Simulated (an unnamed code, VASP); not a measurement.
# One calculation of Ga2C3, two programs

POSCAR

```
Ga2C3
1.0
    3.4756830189      0.0000000000      0.0000000000
   -1.7378415094      3.0100297898      0.0000000000
    0.0000000000      0.0000000000      5.4075981994
Ga C
2 3
Direct
    0.3333333333      0.6666666667      0.2450000000
    0.6666666667      0.3333333333      0.7550000000
    0.0000000000      0.0000000000      0.0000000000
    0.3333333333      0.6666666667      0.6450000000
    0.6666666667      0.3333333333      0.3550000000
```

File INCAR.step1:

```
PREC     = Accurate       # precision mode
ENCUT    = 660            # plane-wave cutoff, eV
ISMEAR   = 0              # smearing method
SIGMA    = 0.1            # smearing width, eV
LREAL    = False          # projectors in reciprocal space
LASPH    = True           # aspherical terms in the spheres
NELM     = 200            # most SCF steps
ISPIN    = 2              # spin polarisation
MAGMOM   = 0 0 1 1 1      # initial moments
NBANDS   = 31             # bands
GGA      = PE             # functional
ALGO     = Normal         # electronic algorithm
EDIFF    = 1E-5           # SCF threshold, eV
LWAVE    = True           # write WAVECAR
LCHARG   = False          # write CHGCAR
GGA_COMPAT= False
```

File INCAR.step2:

```
PREC     = Accurate       # precision mode
ENCUT    = 660            # plane-wave cutoff, eV
EDIFF    = 1E-6           # SCF threshold, eV
ISMEAR   = 0              # smearing method
SIGMA    = 0.1            # smearing width, eV
LREAL    = False          # projectors in reciprocal space
LASPH    = True           # aspherical terms in the spheres
NELM     = 200            # most SCF steps
ALGO     = Normal         # electronic algorithm
ISIF     = 2              # what is computed and relaxed
LWAVE    = False          # write WAVECAR
LCHARG   = True           # write CHGCAR
ISPIN    = 2              # spin polarisation
MAGMOM   = 0 0 1 1 1      # initial moments
LORBIT   = 11             # projections on sites
METAGGA  = R2SCAN         # meta-GGA
LMIXTAU  = True         
LELF     = True           # ELF
LVHAR    = True         
NBANDS   = 31             # bands
ISTART   = 1            
GGA_COMPAT= False
```

The input KPOINTS:

```
Automatic mesh
0
Gamma
  6 6 4
```

Input for the unnamed code:

```yaml
crystal:
  lattice:
    - [3.4756830189, 0.0, 0.0]
    - [-1.7378415094, 3.0100297898, 0.0]
    - [0.0, 0.0, 5.4075981994]
  atoms:
    - { symbol: Ga, position: [0.3333333333, 0.6666666667, 0.245] }
    - { symbol: Ga, position: [0.6666666667, 0.3333333333, 0.755] }
    - { symbol: C, position: [0.0, 0.0, 0.0], spin: 1.0 }
    - { symbol: C, position: [0.3333333333, 0.6666666667, 0.645], spin: 1.0 }
    - { symbol: C, position: [0.6666666667, 0.3333333333, 0.355], spin: 1.0 }
basis:
  ecutwfc: 500
kpoints:
  mp_grid: { grid: [6, 6, 4] }
hamiltonian:
  xc: r2scan
scf:
  occupations: { method: gaussian, width: 0.1 }
  lower_state_search: "off"
output:
  forces: true
  stress: true
  eigenvalues: true
  populations: true
magnetization:
  spin_polarized: true
```

Alike in both runs: task single point; functional r2SCAN; k mesh 6 × 6 × 4; occupations gaussian, width 0.1 eV; collinear spin.

```csv
,VASP,unnamed code
version,VASP 6.6.1,unnamed code
potentials or method,"VASP PAW PBE potentials, release 64 (Ga_d, C)","scalar-relativistic, plane waves, PAW"
plane-wave cutoff (eV),660,500
valence electrons in the cell,38,38
```

VASP gave:

```
gap on the k mesh at the Fermi level (eV)                     : none
pressure (GPa)                                                : -4.8
traceless stress, the component that is largest in VASP (GPa) : 9.11
rms of the force components (eV/Å)                            : 0.420
net moment per atom (μB)                                      : 0.00
```

Problem. Estimate the unnamed code's values.

Solution. gap on the k mesh at the Fermi level (eV): none; pressure (GPa): -5.0; traceless stress, the component that is largest in VASP (GPa): 9.21; rms of the force components (eV/Å): 0.423; net moment per atom (μB): 0.00.

VASP's potentials were made for PBE, not for r2SCAN. Atom by atom the forces differ by 0.014 eV/Å (rms over components). A gap of «none» marks a metal or a gap that the smearing closes. The unnamed code's warnings: seeded moment not kept, stability check not made.

Run times:

|  | unnamed code | VASP |
| --- | --- | --- |
| wall time | 29 s | not given |
| run on | 1 thread | 1 core |
| processor | Arm Neoverse V2 | virtual AMD Turin |
| launch command | `dft run input.yaml --threads 1 --pin off --max-ram 2560MiB --backend cpu --events-out ev --progress --plain --runs-dir out` | `mpirun -np 1 vasp_std > vasp.out` |

Each time is that of a single run on a shared host, so it is rough. A time includes anything else that the run computed. The unnamed code was a development build. These times show the scale of the cost.
